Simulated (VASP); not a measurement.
HfTe2, 3 atoms in the cell. The cell holds a slab with vacuum, 3 atoms: a = 4.033 Å, b = 4.033 Å, c = 21.787 Å, α = 90.00°, β = 90.00°, γ = 120.00°. 

- Program: VASP 6.6.1
- Task: single point
- Functional: PBE
- Dispersion: D3(BJ)
- Potentials or basis: VASP PAW PBE potentials, release 64 (Hf_pv, Te)
- Cutoff: 400 eV
- k mesh: 9 × 9 × 1
- Occupations: gaussian, width 0.05 eV
- Spin: no spin polarisation
- Dipole correction: yes
- Further INCAR settings: ALGO = Normal; EDIFF = 1e-06; NBANDS = 18; NELMDL = -8

Potentials or basis: VASP PAW PBE potentials, release 64 (Hf_pv, Te).

The run is started by

```bash
$ cat potpaw_PBE.64/Hf_pv/POTCAR potpaw_PBE.64/Te/POTCAR > POTCAR
$ mpirun -np 1 vasp_std > vasp.out
```

Hardware: 1 thread of Intel(R) Xeon(R) Processor (Emerald Rapids) (shared host).

Question: How long does it take, and how much memory?

Answer: It took 110 s on 1 thread of Intel(R) Xeon(R) Processor (Emerald Rapids) (shared host), peak memory 0.35 GiB. Counts: scf iterations 24, k points 12.
